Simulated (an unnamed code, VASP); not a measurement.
# Two plane-wave programs on IrO2

Contents of POSCAR:

```
IrO2
1.0
    4.5051000000      0.0000000000      0.0000000000
    0.0000000000      4.5051000000      0.0000000000
    0.0000000000      0.0000000000      3.1586000000
Ir O
2 4
Direct
    0.0000000000      0.0000000000      0.0000000000
    0.5000000000      0.5000000000      0.5000000000
    0.3077000000      0.3077000000      0.0000000000
    0.1923000000      0.8077000000      0.5000000000
    0.6923000000      0.6923000000      0.0000000000
    0.8077000000      0.1923000000      0.5000000000
```

INCAR.step1

```
ALGO = Normal ; EDIFF = 1E-5
ENCUT = 660 ; GGA = PE
GGA_COMPAT = F ; ISMEAR = -1
ISPIN = 2 ; LASPH = T
LCHARG = F ; LMAXMIX = 4
LREAL = F ; LWAVE = T
MAGMOM = 1 1 0 0 0 0 ; NBANDS = 34
NELM = 200 ; PREC = Accurate
SIGMA = 0.03
```

INCAR.step2

```
ALGO = Normal ; EDIFF = 1E-6
ENCUT = 660 ; GGA_COMPAT = F
ISIF = 2 ; ISMEAR = -1
ISPIN = 2 ; ISTART = 1
LASPH = T ; LCHARG = F
LMAXMIX = 4 ; LMIXTAU = T
LORBIT = 11 ; LREAL = F
LWAVE = F ; MAGMOM = 1 1 0 0 0 0
METAGGA = R2SCAN ; NBANDS = 34
NELM = 200 ; PREC = Accurate
SIGMA = 0.03
```

File KPOINTS:

```
k-points
0
Gamma
  5 5 6
```

Input for the unnamed code:

```yaml
crystal:
  lattice:
    - [4.5051, 0.0, 0.0]
    - [0.0, 4.5051, 0.0]
    - [0.0, 0.0, 3.1586]
  atoms:
    - { symbol: Ir, position: [0.0, 0.0, 0.0], spin: 1.0 }
    - { symbol: Ir, position: [0.5, 0.5, 0.5], spin: 1.0 }
    - { symbol: O, position: [0.3077, 0.3077, 0.0] }
    - { symbol: O, position: [0.1923, 0.8077, 0.5] }
    - { symbol: O, position: [0.6923, 0.6923, 0.0] }
    - { symbol: O, position: [0.8077, 0.1923, 0.5] }
magnetization:
  spin_polarized: true
hamiltonian:
  xc: r2scan
  pseudopotentials: { kind: paw }
basis:
  ecutwfc: 500
kpoints:
  mp_grid: { grid: [5, 5, 6] }
scf:
  occupations: { method: fermi_dirac, width: 0.03 }
  lower_state_search: "off"
output:
  forces: true
  stress: true
```

Alike in both runs: task single point; functional r2SCAN; k mesh 5 × 5 × 6; occupations fermi-dirac, width 0.03 eV; collinear spin.

|  | VASP | unnamed code |
| --- | --- | --- |
| version | VASP 6.6.1 | unnamed code |
| potentials or method | VASP PAW PBE potentials, release 64 (Ir, O) | PAW, plane waves, scalar-relativistic |
| plane-wave cutoff (eV) | 660 | 500 |
| valence electrons in the cell | 42 | 58 |

```tsv
	VASP	unnamed code	unnamed code less VASP
pressure (GPa)	2.1	-1.8	-3.91
traceless stress, the component that is largest in VASP (GPa)	1.26	0.26	-1.000
rms of the force components (eV/Å)	0.040	0.048	+0.0077
net moment per atom (μB)	0.00	0.05	+0.055
size of the moment on the site where the two differ most (μB)	0.00	0.07	+0.072
```

VASP's potentials were made for PBE, not for r2SCAN. Site moments also hang on the region over which each program counts them. Atom by atom the forces differ by 0.008 eV/Å (rms over components). VASP's potentials hold 42 valence electrons a cell and the unnamed code's 58, so a difference there can come from the potentials and not from the codes. The unnamed code's warnings: stability check not made.

Neither program's run includes spin-orbit coupling.
